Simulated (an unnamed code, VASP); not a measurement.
One calculation of Zn, two programs

```xyz
2
Lattice="2.6648 0.0000 0.0000 -1.3324 2.3078 0.0000 0.0000 0.0000 4.9467" Properties=species:S:1:pos:R:3 pbc="T T T"
Zn    0.0000    1.6885    1.2367
Zn    1.3324    0.7693    3.7100
```

Alike in both runs: task single point; functional PBEsol; k mesh 24 × 24 × 10; occupations gaussian, width 0.15 eV; no spin polarisation.

|  | VASP | unnamed code |
| --- | --- | --- |
| version | VASP 6.6.1 | unnamed code |
| potentials or method | VASP PAW PBE potentials, release 64 (Zn) | scalar-relativistic, plane waves, PAW |
| plane-wave cutoff (eV) | 500 | 420 |
| valence electrons in the cell | 24 | 24 |

```csv
,VASP,unnamed code,unnamed code less VASP
gap on the k mesh at the Fermi level (eV),none,none,-
pressure (GPa),-4.9,-5.2,-0.34
"traceless stress, the component that is largest in VASP (GPa)",1.99,2.13,+0.136
rms of the force components (eV/Å),0.050,0.049,-0.0008
```

VASP's potentials were made for PBE, not for PBEsol. Atom by atom the forces differ by 0.001 eV/Å (rms over components). A gap of «none» marks a metal or a gap that the smearing closes.

How long it took:

- unnamed code: 19 s of wall time on 1 thread of an Arm Neoverse V2, started by `dft run input.yaml --threads 1 --pin off --max-ram 2560MiB --backend cpu --events-out ev --progress --plain --runs-dir out`.

Each run was timed once on a host shared with other jobs, which can slow it. A time includes anything else that the run computed. The unnamed code was a development build.
